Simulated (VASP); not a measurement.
Input of a VASP 6.6.1 run:

INCAR

```
SYSTEM = SiC
PREC     = Accurate       ! precision mode
ENCUT    = 600            ! plane-wave cutoff, eV
EDIFF    = 1E-8           ! SCF threshold, eV
ISMEAR   = 0              ! smearing method
SIGMA    = 0.01           ! smearing width, eV
LREAL    = .FALSE.        ! projectors in reciprocal space
LASPH    = .TRUE.         ! aspherical terms in the spheres
NELM     = 80             ! most SCF steps
ALGO     = Normal         ! electronic algorithm
ISIF     = 3              ! what is computed and relaxed
LWAVE    = .FALSE.        ! write WAVECAR
LCHARG   = .TRUE.         ! write CHGCAR
IBRION   = 6              ! ionic algorithm
NFREE    = 2            
POTIM    = 0.015          ! step
NSW      = 1              ! ionic steps
```

The input KPOINTS:

```
Automatic mesh
0
G
  8 8 6
  0 0 0
```

POSCAR

```
SiC
1.0
    2.9981874674      0.0000000000      0.0000000000
   -1.4990937337      2.5965065120      0.0000000000
    0.0000000000      0.0000000000      4.9177031311
Si C
2 2
Direct
    0.3333333333      0.6666666667      0.0046098365
    0.6666666667      0.3333333333      0.5046098365
    0.3333333333      0.6666666667      0.3803901635
    0.6666666667      0.3333333333      0.8803901635
```

Potentials or basis: VASP PAW LDA potentials, release 64 (Si, C).

Launch:

```bash
$ cat potpaw_LDA.64/Si/POTCAR potpaw_LDA.64/C/POTCAR > POTCAR
$ mpirun -np 1 vasp_std > vasp.out
```

(1) Estimate the Voigt bulk modulus.

(2) Predict the highest phonon frequency at Γ, LO-TO splitting left out.

## Answers

(1) 286 GPa.

(2) 900 cm⁻¹.

Note on the elastic constants: the cell is under a pressure of 15.3 GPa, the mean of the first three numbers on the first "in kB" line of OUTCAR. With IBRION = 6, VASP's tables follow a convention in which the nine constants of the upper-left block (C11, C12, …, C33) lack the cell's pressure, while stability, moduli and sound speeds follow from the slopes of stress against strain, which include it. So 15.3 GPa was added to those nine, and the others, such as C44, are unchanged. That makes C11 595 GPa in place of 580, and the Voigt bulk modulus 286 GPa in place of 271.

Caveat: the cell is under stress, which shifts elastic constants.

Run time: the LDA elastic-constant run behind this (4 atoms in its input) took 3.2 min (wall time) on one MPI rank of Intel Xeon 6975P-C (Granite Rapids). The host was shared, so the time is rough.
